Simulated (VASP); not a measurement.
Set up this calculation in VASP 6.6.1, as the native input.

```
Task                   : single point
Functional             : r2SCAN
Potentials or basis    : VASP PAW PBE potentials, release 64 (As, In_d, Sb)
Cutoff                 : 520 eV
k mesh                 : 6 × 6 × 4
Occupations            : fermi-dirac, width 0.02 eV
Spin                   : no spin polarisation
Dipole correction      : no
Further INCAR settings : ALGO = Normal; EDIFF = 1e-06; NBANDS = 26
```

Crystal: In2SbAs.

```
As In Sb
1.0
     4.52680    0.00000    0.00000
     0.00000    4.52680    0.00000
     0.00000    0.00000    6.39583
As In Sb
1 2 1
Direct
  0.00000 0.00000 0.00000
  0.00000 0.50000 0.76687
  0.50000 0.00000 0.23313
  0.50000 0.50000 0.50000
```

The input as run:

POSCAR

```
In2SbAs
1.0
    4.5268015043      0.0000000000      0.0000000000
    0.0000000000      4.5268015043      0.0000000000
    0.0000000000      0.0000000000      6.3958296435
As In Sb
1 2 1
Direct
    0.0000000000      0.0000000000      0.0000000000
    0.0000000000      0.5000000000      0.7668656601
    0.5000000000      0.0000000000      0.2331343399
    0.5000000000      0.5000000000      0.5000000000
```

INCAR.step1

```
ALGO = Normal ; EDIFF = 1E-4
ENCUT = 520 ; GGA = PE
ISMEAR = -1 ; LASPH = T
LCHARG = F ; LREAL = F
LWAVE = T ; NBANDS = 26
NELM = 60 ; PREC = Accurate
SIGMA = 0.02
```

INCAR.step2

```
ALGO = Normal ; EDIFF = 1E-6
ENCUT = 520 ; ISIF = 2
ISMEAR = -1 ; ISTART = 1
LASPH = T ; LCHARG = F
LMIXTAU = T ; LREAL = F
LWAVE = F ; METAGGA = R2SCAN
NBANDS = 26 ; NELM = 60
PREC = Accurate ; SIGMA = 0.02
```

KPOINTS

```
k-points
0
Gamma
  6 6 4
```

Potentials or basis: VASP PAW PBE potentials, release 64 (As, In_d, Sb).

Run with:

```bash
$ cat potpaw_PBE.64/As/POTCAR potpaw_PBE.64/In_d/POTCAR potpaw_PBE.64/Sb/POTCAR > POTCAR
$ cp INCAR.step1 INCAR
$ mpirun -np 1 vasp_std > vasp.out
$ cp INCAR.step2 INCAR
$ mpirun -np 1 vasp_std > vasp.out
```

Results of the run:

```
Pressure               : -1.4 GPa
Largest force          : 0.016 eV/Å
Band gap on the k mesh : zero (filled and empty bands touch)
```

Caveat: semilocal functionals underestimate gaps, so a narrow gap can read as zero; the PAW data sets were made with another functional, which shifts forces and pressure a little; spin-orbit coupling is left out, which moves the levels of the heavy elements.

It took 110 s on 1 thread of Intel(R) Xeon(R) 6975P-C (Granite Rapids), with other jobs on the host, peak memory 0.32 GiB.
